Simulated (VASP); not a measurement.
Input of a VASP 6.6.1 run:

Contents of INCAR:

```
PREC     = Accurate       # precision mode
ENCUT    = 500            # plane-wave cutoff, eV
EDIFF    = 1E-6           # SCF threshold, eV
ISMEAR   = 0              # smearing method
SIGMA    = 0.05           # smearing width, eV
LREAL    = F              # projectors in reciprocal space
LASPH    = T              # aspherical terms in the spheres
NELM     = 120            # most SCF steps
ALGO     = Normal         # electronic algorithm
ISIF     = 2              # what is computed and relaxed
LWAVE    = F              # write WAVECAR
LCHARG   = F              # write CHGCAR
GGA      = PS             # functional
NBANDS   = 12             # bands
GGA_COMPAT= F
```

File KPOINTS:

```
Automatic mesh
0
Gamma
  22 22 22
```

The input POSCAR:

```
Au
1.0
    0.0000000000      1.8928399263      1.8928399263
    1.8928399263      0.0000000000      1.8928399263
    1.8928399263      1.8928399263      0.0000000000
Au
1
Direct
    0.0000000000      0.0000000000      0.0000000000
```

Potentials or basis: VASP PAW PBE potentials, release 64 (Au).

Command:

```console
$ cat potpaw_PBE.64/Au/POTCAR > POTCAR
$ mpirun -np 1 vasp_std > vasp.out
```

Question: Estimate the pressure.

Answer: 75.2 GPa.

Question: Estimate the band gap on the k mesh.

Answer: Zero (an odd number of electrons rules out a gap without spin polarisation).

Caveat: the cell stands under pressure; the PAW data sets were made with another functional, which shifts forces and pressure a little; spin-orbit coupling is left out, which moves the levels of the heavy elements.

Timing: the PBEsol single point behind this took 37 s of wall time on one MPI rank of Intel Xeon 8481C. The host was shared with other jobs.
